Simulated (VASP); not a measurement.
# InSe in VASP: further runs

The runs below take InSe through single point, with PBE+D3(BJ).

All numbers are computed with VASP 6.6.1; they aren't measurements. Logs are shortened: lines on timing, memory, paths and dates and some standing lists are left out, and cuts for length are marked.

### Step 1. The cell of the first run

The cell holds a slab with vacuum, 8 atoms: a = 4.027 Å, b = 4.027 Å, c = 28.271 Å, α = 90.00°, β = 90.00°, γ = 120.00°.

### Step 2. Single point, PBE+D3(BJ)

INCAR reads:

```
PREC = Accurate
ENCUT = 520
EDIFF = 1E-6
ISMEAR = 0
SIGMA = 0.05
LREAL = F
LASPH = T
NELM = 100
ALGO = Normal
ISIF = 2
LWAVE = F
LCHARG = F
LDIPOL = T
IDIPOL = 3
DIPOL = 0.5 0.5 0.410
GGA = PE
IVDW = 12
NBANDS = 48
```

KPOINTS reads:

```
Automatic mesh
0
Gamma
  9 9 1
```

POSCAR reads:

```
InSe
1.0
    4.0266103543      0.0000000000      0.0000000000
   -2.0133051772      3.4871468580      0.0000000000
    0.0000000000      0.0000000000     28.2707106810
Se In
4 4
Direct
    0.0000000000      0.0000000000      0.1591753405
    0.0000000000      0.0000000000      0.3496677339
    0.0000000000      0.0000000000      0.4702872698
    0.0000000000      0.0000000000      0.6607796632
    0.6666666667      0.3333333333      0.2049979919
    0.6666666667      0.3333333333      0.3038451630
   -0.6666666667     -0.3333333333      0.5161099211
   -0.6666666667     -0.3333333333      0.6149570923
```

Potentials or basis: VASP PAW PBE potentials, release 64 (Se, In_d).

Started as:

```console
$ cat potpaw_PBE.64/Se/POTCAR potpaw_PBE.64/In_d/POTCAR > POTCAR
$ mpirun -np 1 vasp_std > vasp.out
```

OUTCAR:

```text
PREC = Accurate
   ENCUT = 520
   EDIFF = 1E-6
   ISMEAR = 0
   LREAL = F
   LASPH = T
   NELM = 100
   ISIF = 2
   GGA = PE
   IVDW = 12
 IVDW          = 12

 ion  position               nearest neighbor table
   1  0.000  0.000  0.159-   5 2.66   5 2.66   5 2.66
   2  0.000  0.000  0.350-   6 2.66   6 2.66   6 2.66
   3  0.000  0.000  0.470-   7 2.66   7 2.66   7 2.66
   4  0.000  0.000  0.661-   8 2.66   8 2.66   8 2.66
   5  0.667  0.333  0.205-   1 2.66   1 2.66   1 2.66   6 2.79
   6  0.667  0.333  0.304-   2 2.66   2 2.66   2 2.66   5 2.79
   7  0.333  0.667  0.516-   3 2.66   3 2.66   3 2.66   8 2.79
   8  0.333  0.667  0.615-   4 2.66   4 2.66   4 2.66   7 2.79

  LATTYP: Found a hexagonal cell.
 ALAT       =     4.0266103543
 C/A-ratio  =     7.0209700451

  Lattice vectors:

 A1 = (   4.0266103543,   0.0000000000,   0.0000000000)
 A2 = (  -2.0133051772,   3.4871468580,   0.0000000000)
 A3 = (   0.0000000000,   0.0000000000,  28.2707106810)

Analysis of symmetry for initial positions (statically):
=====================================================================
 Subroutine PRICEL returns:
 Original cell was already a primitive cell.

 Routine SETGRP: Setting up the symmetry group for a
 hexagonal supercell.

 Subroutine GETGRP returns: Found 12 space group operations
 (whereof  6 operations were pure point group operations)
 out of a pool of 24 trial point group operations.

The static configuration has the point symmetry C_3v.
 The point group associated with its full space group is D_3d.

Analysis of symmetry for dynamics (positions and initial velocities):
=====================================================================
 Subroutine PRICEL returns:
 Original cell was already a primitive cell.

 Routine SETGRP: Setting up the symmetry group for a
 hexagonal supercell.

 Subroutine GETGRP returns: Found 12 space group operations
 (whereof  6 operations were pure point group operations)
 out of a pool of 24 trial point group operations.

The dynamic configuration has the point symmetry C_3v.
 The point group associated with its full space group is D_3d.

 Subroutine INISYM returns: Found 12 space group operations
 (whereof  6 operations are pure point group operations),
 and found     1 'primitive' translations

----------------------------------------------------------------------------------------

                                     Primitive cell

  volume of cell :     396.9598

  direct lattice vectors                    reciprocal lattice vectors
     4.026610354  0.000000000  0.000000000     0.248347844  0.143383695  0.000000000
    -2.013305177  3.487146858  0.000000000     0.000000000  0.286767389  0.000000000
     0.000000000  0.000000000 28.270710681     0.000000000  0.000000000  0.035372298

  length of vectors
     4.026610354  4.026610354 28.270710681     0.286767389  0.286767389  0.035372298

  position of ions in fractional coordinates (direct lattice)
     0.000000000  0.000000000  0.159175340
     0.000000000  0.000000000  0.349667734
     0.000000000  0.000000000  0.470287270
     0.000000000  0.000000000  0.660779663
     0.666666667  0.333333333  0.204997992
     0.666666667  0.333333333  0.303845163
     0.333333333  0.666666667  0.516109921
     0.333333333  0.666666667  0.614957092

  ion indices of the primitive-cell ions
   primitive index   ion index
                 1           1
                 2           2
                 3           3
                 4           4
                 5           5
                 6           6
                 7           7
                 8           8

----------------------------------------------------------------------------------------

 KPOINTS: Automatic mesh

Automatic generation of k-mesh.
 Grid dimensions read from file:
 generate k-points for:    9    9    1

 Generating k-lattice:

  Cartesian coordinates                     Fractional coordinates (reciprocal lattice)
     0.027594205  0.015931522  0.000000000     0.111111111  0.000000000  0.000000000
     0.000000000  0.031863043  0.000000000     0.000000000  0.111111111  0.000000000
     0.000000000  0.000000000  0.035372298     0.000000000  0.000000000  1.000000000

  Length of vectors
     0.031863043  0.031863043  0.035372298

  Shift w.r.t. Gamma in fractional coordinates (k-lattice)
     0.000000000  0.000000000  0.000000000

 Subroutine IBZKPT returns following result:
 ===========================================

 Found     12 irreducible k-points:

 Following reciprocal coordinates:
            Coordinates               Weight
  0.000000  0.000000  0.000000      1.000000
  0.111111  0.000000  0.000000      6.000000
  0.222222 -0.000000  0.000000      6.000000
  0.333333  0.000000  0.000000      6.000000
  0.444444 -0.000000  0.000000      6.000000
  0.111111  0.111111  0.000000      6.000000
  0.222222  0.111111  0.000000     12.000000
  0.333333  0.111111  0.000000     12.000000
  0.444444  0.111111  0.000000      6.000000
  0.222222  0.222222  0.000000      6.000000
  0.333333  0.222222  0.000000     12.000000
  0.333333  0.333333  0.000000      2.000000
   k-points           NKPTS =     12   k-points in BZ     NKDIM =     12   number of bands    NBANDS=     48
   number of dos      NEDOS =    301   number of ions     NIONS =      8
   total plane-waves  NPLWV = 189000
   dimension x,y,z NGX =    30 NGY =   30 NGZ =  210
   dimension x,y,z NGXF=    60 NGYF=   60 NGZF=  420
   ions per type =               4   4
   NGX,Y,Z   is equivalent  to a cutoff of  12.39, 12.39, 12.35 a.u.
   NGXF,Y,Z  is equivalent  to a cutoff of  24.77, 24.77, 24.70 a.u.
 SYSTEM =  unknown system
   PREC   = accura    normal or accurate (medium, high low for compatibility)
   ISTART =      0    job   : 0-new  1-cont  2-samecut
   ICHARG =      2    charge: 1-file 2-atom 10-const
   ISPIN  =      1    spin polarized calculation?
   LNONCOLLINEAR =      F non collinear calculations
   LSORBIT =      F    spin-orbit coupling
   LASPH  =      T    aspherical Exc in radial PAW
   ENCUT  =  520.0 eV  38.22 Ry    6.18 a.u.   7.49  7.49 52.56*2*pi/ulx,y,z
   NELM   =    100;   NELMIN=  2; NELMDL= -5     # of ELM steps
   EDIFF  = 0.1E-05   stopping-criterion for ELM
   LREAL  =      F    real-space projection
   EDIFFG = 0.1E-04   stopping-criterion for IOM
   NSW    =      0    number of steps for IOM
   IBRION =     -1    ionic relax: 0-MD 1-quasi-New 2-CG
   NFREE  =      0    steps in history (QN), initial steepest desc. (CG)
   ISIF   =      2    stress and relaxation
   ISYM   =      2    0-nonsym 1-usesym 2-fastsym
   POTIM  = 0.5000    time-step for ionic-motion
   TEBEG  =    0.0;   TEEND  =   0.0 temperature during run
   PSTRESS=    0.0 pullay stress
   NELECT =      76.0000    total number of electrons
   NUPDOWN=      -1.0000    fix difference up-down
   EMIN   =  10.00;   EMAX   =-10.00  energy-range for DOS
   EFERMI =   0.00;   METHOD = LEGACY
   ISMEAR =     0;   SIGMA  =   0.05  broadening in eV -4-tet -1-fermi 0-gaus
   EFERMI_NEDOS =   21; number of points for ismear=-14 and -15
   IALGO  =     38    algorithm
   IMIX   =      4    mixing-type and parameters
     AMIX     =   0.40;   BMIX     =  1.00
     AMIX_MAG =   1.60;   BMIX_MAG =  1.00
  volume/ion in A,a.u.               =      49.62       334.85
  Fermi-wavevector in a.u.,A,eV,Ry     =   0.943548  1.783047 12.113024  0.890282
  Thomas-Fermi vector in A             =   2.071266
   LORBIT       =      0    0 simple, 1 ext, 2 COOP (PROOUT), +10 PAW based schemes
   GGA     = PE    functional components
   LHFCALC =     F    Hartree Fock is set to
   AEXX    =    0.0000 exact exchange contribution
   IVDW    =    12    specifies the selected vdW correction
   LEPSILON=     F    determine dielectric tensor
   LRPA    =     F    only Hartree local field effects (RPA)
 non-spin polarized calculation
 Gauss-broadening in eV      SIGMA  =   0.05
  energy-cutoff  :      520.00
  volume of cell :      396.96
 maximum number of plane-waves:     10749
 NGX is ok and might be reduce to    30

 number of electron      75.9999998 magnetization

 dipolmoment           0.000000      0.000000     -0.000028 electrons x Angstroem

 Free energy of the ion-electron system (eV)
  ---------------------------------------------------
  ext. energy  EPLUGINS =         0.00000000
  ---------------------------------------------------
  free energy    TOTEN  =       -28.31679882 eV

  energy without entropy =      -28.31679882  energy(sigma->0) =      -28.31679882

 E-fermi :   0.1534     XC(G=0):  -5.6644

 val. band max:       -0.1078847491   @ k =   0.1111   0.0000   0.0000
 cond. band min:       0.9411769186   @ k =   0.0000   0.0000   0.0000
 fundamental gap:      1.0490616677
 Fermi energy:         0.1533800120

 k-point     1 :       0.0000    0.0000    0.0000
  band No.  band energies     occupation
      1     -14.5134      2.00000
      2     -14.5130      2.00000
      3     -14.3306      2.00000
      4     -14.3306      2.00000
      5     -14.3305      2.00000
      6     -14.3305      2.00000
[... 40 lines left out ...]
     47       5.0389      0.00000
     48       5.2306      0.00000

 k-point     2 :       0.1111    0.0000    0.0000
  band No.  band energies     occupation
      1     -14.5130      2.00000
      2     -14.5123      2.00000
      3     -14.3727      2.00000
      4     -14.3696      2.00000
      5     -14.3287      2.00000
      6     -14.3286      2.00000
[... 502 lines left out ...]
 k-point    12 :       0.3333    0.3333    0.0000
  band No.  band energies     occupation
      1     -14.6329      2.00000
      2     -14.6209      2.00000
      3     -14.5277      2.00000
      4     -14.5215      2.00000
      5     -14.4553      2.00000
      6     -14.4551      2.00000
[... 40 lines left out ...]
     47       5.8969      0.00000
     48       5.8971      0.00000

------------------------ aborting loop because EDIFF is reached ----------------------------------------

 vacuum level on the upper side and lower side of the slab       (xc-potential included)        -0.141        -0.141

 Edisp (eV)   -2.00470

 E8    (eV) :    -0.9390

  FORCE on cell =-STRESS in cart. coord.  units (eV):
  Direction    XX          YY          ZZ          XY          YZ          ZX
  --------------------------------------------------------------------------------------
  -------------------------------------------------------------------------------------
  Total      -0.04063    -0.04063     0.71714     0.00000     0.00000    -0.00000
  in kB      -0.16401    -0.16401     2.89446     0.00000     0.00000    -0.00000
  external pressure =        0.86 kB  Pullay stress =        0.00 kB

 VOLUME and BASIS-vectors are now :
 -----------------------------------------------------------------------------
  energy-cutoff  :      520.00
  volume of cell :      396.96
      direct lattice vectors                 reciprocal lattice vectors
     4.026610354  0.000000000  0.000000000     0.248347844  0.143383695  0.000000000
    -2.013305177  3.487146858  0.000000000     0.000000000  0.286767389  0.000000000
     0.000000000  0.000000000 28.270710681     0.000000000  0.000000000  0.035372298

 POSITION                                       TOTAL-FORCE (eV/Angst)
 -----------------------------------------------------------------------------------
      0.00000      0.00000      4.50000         0.000000     -0.000000     -0.010331
      0.00000      0.00000      9.88536        -0.000000      0.000000     -0.117706
      0.00000      0.00000     13.29536         0.000000     -0.000000      0.117706
      0.00000      0.00000     18.68071        -0.000000     -0.000000      0.010331
      2.01331      1.16238      5.79544        -0.000000     -0.000000      0.006256
      2.01331      1.16238      8.58992        -0.000000      0.000000     -0.051418
     -0.00000      2.32476     14.59079         0.000000     -0.000000      0.051418
     -0.00000      2.32476     17.38527         0.000000      0.000000     -0.006256
 -----------------------------------------------------------------------------------
    total drift:                                0.000000     -0.000000     -0.003421

  FREE ENERGIE OF THE ION-ELECTRON SYSTEM (eV)
  ---------------------------------------------------
  free  energy   TOTEN  =       -30.3214961318 eV

  energy  without entropy=      -30.3214961318  energy(sigma->0) =      -30.32149613

 vacuum level on the upper side and lower side of the slab         5.407         5.408
```

Wall time 5.5 min (1 thread of Intel Xeon Platinum 8559C (Emerald Rapids), shared host); peak memory 0.51 GiB.

What came out:

```
Free energy                : -30.3215 eV
Largest force              : 0.118 eV/Å
Band gap on the k mesh     : 1.05 eV (least direct gap 1.11 eV)
Dispersion energy per atom : -0.251 eV
```

Forces on the atoms (eV/Å):
```
Se   0.000  0.000 -0.010
Se   0.000  0.000 -0.118
Se   0.000  0.000  0.118
Se   0.000  0.000  0.010
In   0.000  0.000  0.006
In   0.000  0.000 -0.051
In   0.000  0.000  0.051
In   0.000  0.000 -0.006
```

Levels at points of the mesh, in eV from the valence-band top:
| k point | band 36 | band 37 | band 38 | band 39 | band 40 | band 41 |
| --- | --- | --- | --- | --- | --- | --- |
| (0.00, 0.00, 0.00) | -0.74 | -0.74 | -0.06 | 1.05 | 1.60 | 2.37 |

Caveat: spin-orbit coupling is left out, which moves the levels of the heavy elements.

[end of part 1 of 2]
